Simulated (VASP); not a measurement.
# Nb (Fm-3m) in VASP: single point with PBEsol

Aim: the single point of Nb with PBEsol.

All numbers are computed with VASP 6.6.1; they aren't measurements. Logs are shortened: lines on timing, memory, paths and dates and some standing lists are left out, and cuts for length are marked.

## 1. The cell of the first run

Symmetry: Fm-3m, No. 225, cubic system. The conventional cell has a = 3.333 Å, b = 3.333 Å, c = 3.333 Å, α = 90.00°, β = 90.00°, γ = 90.00°. Within 3.1 Å of Nb (site symmetry m-3m) lie 12 Nb at 2.36 Å.

This isn't the form of Nb at room conditions, which is bcc.

## 2. Single point, PBEsol

INCAR reads:

```
SYSTEM = Nb
  PREC = Accurate
  ENCUT = 500
  EDIFF = 1E-6
  ISMEAR = -1
  SIGMA = 0.08
  LREAL = .FALSE.
  LASPH = .TRUE.
  NELM = 120
  ALGO = Normal
  ISIF = 2
  LWAVE = .FALSE.
  LCHARG = .FALSE.
  GGA = PS
  NBANDS = 12
  GGA_COMPAT = .FALSE.
```

KPOINTS reads:

```
regular mesh
0
G
  20 20 20
  0 0 0
```

POSCAR reads:

```
Nb
1.0
    0.0000000000      1.6664442190      1.6664442190
    1.6664442190      0.0000000000      1.6664442190
    1.6664442190      1.6664442190      0.0000000000
Nb
1
Direct
    0.0000000000      0.0000000000      0.0000000000
```

Potentials or basis: VASP PAW PBE potentials, release 64 (Nb_sv).

The run is started by

```sh
$ cat potpaw_PBE.64/Nb_sv/POTCAR > POTCAR
$ mpirun -np 1 vasp_std > vasp.out
```

OUTCAR:

```text
SYSTEM = Nb
   PREC = Accurate
   ENCUT = 500
   EDIFF = 1E-6
   ISMEAR = -1
   LREAL = .FALSE.
   LASPH = .TRUE.
   NELM = 120
   ISIF = 2
   GGA = PS

 ion  position               nearest neighbor table
   1  0.000  0.000  0.000-

  LATTYP: Found a face centered cubic cell.
 ALAT       =     3.3328884380

  Lattice vectors:

 A1 = (   0.0000000000,   1.6664442190,   1.6664442190)
 A2 = (   1.6664442190,   0.0000000000,   1.6664442190)
 A3 = (   1.6664442190,   1.6664442190,   0.0000000000)

Analysis of symmetry for initial positions (statically):
=====================================================================
 Subroutine PRICEL returns:
 Original cell was already a primitive cell.

 Routine SETGRP: Setting up the symmetry group for a
 face centered cubic supercell.

 Subroutine GETGRP returns: Found 48 space group operations
 (whereof 48 operations were pure point group operations)
 out of a pool of 48 trial point group operations.

The static configuration has the point symmetry O_h .

Analysis of symmetry for dynamics (positions and initial velocities):
=====================================================================
 Subroutine PRICEL returns:
 Original cell was already a primitive cell.

 Routine SETGRP: Setting up the symmetry group for a
 face centered cubic supercell.

 Subroutine GETGRP returns: Found 48 space group operations
 (whereof 48 operations were pure point group operations)
 out of a pool of 48 trial point group operations.

The dynamic configuration has the point symmetry O_h .

 Subroutine INISYM returns: Found 48 space group operations
 (whereof 48 operations are pure point group operations),
 and found     1 'primitive' translations

----------------------------------------------------------------------------------------

                                     Primitive cell

  volume of cell :       9.2556

  direct lattice vectors                    reciprocal lattice vectors
     0.000000000  1.666444219  1.666444219    -0.300040046  0.300040046  0.300040046
     1.666444219  0.000000000  1.666444219     0.300040046 -0.300040046  0.300040046
     1.666444219  1.666444219  0.000000000     0.300040046  0.300040046 -0.300040046

  length of vectors
     2.356708015  2.356708015  2.356708015     0.519684604  0.519684604  0.519684604

  position of ions in fractional coordinates (direct lattice)
     0.000000000  0.000000000  0.000000000

  ion indices of the primitive-cell ions
   primitive index   ion index
                 1           1

----------------------------------------------------------------------------------------

 KPOINTS: regular mesh

Automatic generation of k-mesh.
 Grid dimensions read from file:
 generate k-points for:   20   20   20

 Generating k-lattice:

  Cartesian coordinates                     Fractional coordinates (reciprocal lattice)
    -0.015002002  0.015002002  0.015002002     0.050000000  0.000000000  0.000000000
     0.015002002 -0.015002002  0.015002002     0.000000000  0.050000000  0.000000000
     0.015002002  0.015002002 -0.015002002     0.000000000  0.000000000  0.050000000

  Length of vectors
     0.025984230  0.025984230  0.025984230

  Shift w.r.t. Gamma in fractional coordinates (k-lattice)
     0.000000000  0.000000000  0.000000000

 Subroutine IBZKPT returns following result:
 ===========================================

 Found    256 irreducible k-points:

 Following reciprocal coordinates:
            Coordinates               Weight
  0.000000  0.000000  0.000000      1.000000
  0.050000  0.000000  0.000000      8.000000
  0.100000  0.000000  0.000000      8.000000
  0.150000  0.000000  0.000000      8.000000
  0.200000  0.000000  0.000000      8.000000
  0.250000  0.000000  0.000000      8.000000
[... 16 lines left out ...]
 -0.400000  0.050000  0.000000     24.000000
 -0.350000  0.050000  0.000000     24.000000
 [... further k-points ...]
   k-points           NKPTS =    256   k-points in BZ     NKDIM =    256   number of bands    NBANDS=     12
   number of dos      NEDOS =    301   number of ions     NIONS =      1
   total plane-waves  NPLWV =   5832
   dimension x,y,z NGX =    18 NGY =   18 NGZ =   18
   dimension x,y,z NGXF=    36 NGYF=   36 NGZF=   36
   ions per type =               1
   NGX,Y,Z   is equivalent  to a cutoff of  12.70, 12.70, 12.70 a.u.
   NGXF,Y,Z  is equivalent  to a cutoff of  25.39, 25.39, 25.39 a.u.
 SYSTEM =  Nb
   PREC   = accura    normal or accurate (medium, high low for compatibility)
   ISTART =      0    job   : 0-new  1-cont  2-samecut
   ICHARG =      2    charge: 1-file 2-atom 10-const
   ISPIN  =      1    spin polarized calculation?
   LNONCOLLINEAR =      F non collinear calculations
   LSORBIT =      F    spin-orbit coupling
   LASPH  =      T    aspherical Exc in radial PAW
   ENCUT  =  500.0 eV  36.75 Ry    6.06 a.u.   4.30  4.30  4.30*2*pi/ulx,y,z
   NELM   =    120;   NELMIN=  2; NELMDL= -5     # of ELM steps
   EDIFF  = 0.1E-05   stopping-criterion for ELM
   LREAL  =      F    real-space projection
   EDIFFG = 0.1E-04   stopping-criterion for IOM
   NSW    =      0    number of steps for IOM
   IBRION =     -1    ionic relax: 0-MD 1-quasi-New 2-CG
   NFREE  =      0    steps in history (QN), initial steepest desc. (CG)
   ISIF   =      2    stress and relaxation
   ISYM   =      2    0-nonsym 1-usesym 2-fastsym
   POTIM  = 0.5000    time-step for ionic-motion
   TEBEG  =    0.0;   TEEND  =   0.0 temperature during run
   PSTRESS=    0.0 pullay stress
   NELECT =      13.0000    total number of electrons
   NUPDOWN=      -1.0000    fix difference up-down
   EMIN   =  10.00;   EMAX   =-10.00  energy-range for DOS
   EFERMI =   0.00;   METHOD = LEGACY
   ISMEAR =    -1;   SIGMA  =   0.08  broadening in eV -4-tet -1-fermi 0-gaus
   EFERMI_NEDOS =   21; number of points for ismear=-14 and -15
   IALGO  =     38    algorithm
   IMIX   =      4    mixing-type and parameters
     AMIX     =   0.40;   BMIX     =  1.00
     AMIX_MAG =   1.60;   BMIX_MAG =  1.00
  volume/ion in A,a.u.               =       9.26        62.46
  Fermi-wavevector in a.u.,A,eV,Ry     =   1.833391  3.464607 45.733585  3.361324
  Thomas-Fermi vector in A             =   2.887231
   LORBIT       =      0    0 simple, 1 ext, 2 COOP (PROOUT), +10 PAW based schemes
   GGA     = PS    functional components
   LHFCALC =     F    Hartree Fock is set to
   AEXX    =    0.0000 exact exchange contribution
   IVDW    =     0    specifies the selected vdW correction
   LEPSILON=     F    determine dielectric tensor
   LRPA    =     F    only Hartree local field effects (RPA)
 non-spin polarized calculation
  energy-cutoff  :      500.00
  volume of cell :        9.26
 maximum number of plane-waves:       259
 NGX is ok and might be reduce to    18

 number of electron      13.0000000 magnetization

 Free energy of the ion-electron system (eV)
  ---------------------------------------------------
  ext. energy  EPLUGINS =         0.00000000
  ---------------------------------------------------
  free energy    TOTEN  =        -4.46291663 eV

  energy without entropy =       -4.44723882  energy(sigma->0) =       -4.45507772

 E-fermi :  24.0764     XC(G=0): -16.4970

 val. band max:       24.0568273700   @ k =   0.4000   0.1500   0.0500
 cond. band min:      24.1109862676   @ k =   0.2500   0.1000   0.0500
 fundamental gap:      0.0541588976
 Fermi energy:        24.0764485703

 k-point     1 :       0.0000    0.0000    0.0000
  band No.  band energies     occupation
      1     -32.7430      2.00000
      2      -3.5552      2.00000
      3      -3.5552      2.00000
      4      -3.5552      2.00000
      5      19.1106      2.00000
      6      22.6242      2.00000
      7      22.6242      2.00000
      8      22.6242      2.00000
      9      29.0517      0.00000
     10      29.0517      0.00000
     11      35.3183      0.00000
     12      44.0718      0.00000

 k-point     2 :       0.0500    0.0000    0.0000
  band No.  band energies     occupation
      1     -32.6947      2.00000
      2      -3.7952      2.00000
      3      -3.5820      2.00000
      4      -3.5820      2.00000
      5      19.3376      2.00000
      6      22.4560      2.00000
      7      22.7295      2.00000
      8      22.7295      2.00000
      9      28.8893      0.00000
     10      28.8893      0.00000
     11      35.7866      0.00000
     12      43.4639      0.00000

 k-point     3 :       0.1000    0.0000    0.0000
  band No.  band energies     occupation
      1     -32.5523      2.00000
      2      -4.4694      2.00000
      3      -3.6588      2.00000
      4      -3.6588      2.00000
      5      19.8333      2.00000
      6      22.1898      2.00000
      7      23.0120      2.00000
      8      23.0120      2.00000
      9      28.5011      0.00000
     10      28.5011      0.00000
     11      37.0179      0.00000
     12      42.2537      0.00000
[... 286 lines left out ...]
 k-point    23 :      -0.4000    0.0500    0.0000
  band No.  band energies     occupation
      1     -30.5157      2.00000
      2     -11.0927      2.00000
      3      -4.7279      2.00000
      4      -4.4562      2.00000
      5      17.3639      2.00000
      6      21.9924      2.00000
      7      22.2905      2.00000
      8      29.8167      0.00000
      9      32.3270      0.00000
     10      34.0427      0.00000
     11      37.1674      0.00000
     12      48.2294      0.00000

 k-point    24 :      -0.3500    0.0500    0.0000
  band No.  band energies     occupation
      1     -30.7909      2.00000
      2     -10.3771      2.00000
      3      -4.6668      2.00000
      4      -4.3309      2.00000
      5      17.6785      2.00000
      6      22.3554      2.00000
      7      22.5596      2.00000
      8      28.6994      0.00000
      9      30.8071      0.00000
     10      33.2124      0.00000
     11      36.6480      0.00000
     12      50.2248      0.00000

 [... further k-points ...]

------------------------ aborting loop because EDIFF is reached ----------------------------------------

  FORCE on cell =-STRESS in cart. coord.  units (eV):
  Direction    XX          YY          ZZ          XY          YZ          ZX
  --------------------------------------------------------------------------------------
  -------------------------------------------------------------------------------------
  Total       21.4895450     21.4895450     21.4895450      0.0000000      0.0000000      0.0000000
  in kB     3719.9359637   3719.9359637   3719.9359637      0.0000000      0.0000000      0.0000000
  external PRESSURE =    3719.9359637 kB  Pullay stress =       0.0000000 kB

 VOLUME and BASIS-vectors are now :
 -----------------------------------------------------------------------------
  energy-cutoff  :      500.00
  volume of cell :        9.26
      direct lattice vectors                 reciprocal lattice vectors
     0.000000000  1.666444219  1.666444219    -0.300040046  0.300040046  0.300040046
     1.666444219  0.000000000  1.666444219     0.300040046 -0.300040046  0.300040046
     1.666444219  1.666444219  0.000000000     0.300040046  0.300040046 -0.300040046

 POSITION                                       TOTAL-FORCE (eV/Angst)
 -----------------------------------------------------------------------------------
      0.00000      0.00000      0.00000        -0.000000     -0.000000     -0.000000
 -----------------------------------------------------------------------------------
    total drift:                               -0.000000     -0.000000      0.000000

  FREE ENERGIE OF THE ION-ELECTRON SYSTEM (eV)
  ---------------------------------------------------
  free  energy   TOTEN  =        -4.4629166254 eV

  energy  without entropy=       -4.4472388152  energy(sigma->0) =       -4.45507772
```

Run time: 34 s. Hardware: 1 thread of Intel Xeon 8481C, shared host; peak memory 0.14 GiB.

What came out:

```
Free energy            : -4.4629 eV
Pressure               : 372.0 GPa
Band gap on the k mesh : zero (an odd number of electrons rules out a gap without spin polarisation)
```

Caveat: the cell stands under pressure; the PAW data sets were made with another functional, which shifts forces and pressure a little.

The gap in the log of VASP goes by the Fermi energy; the results here count the filled bands.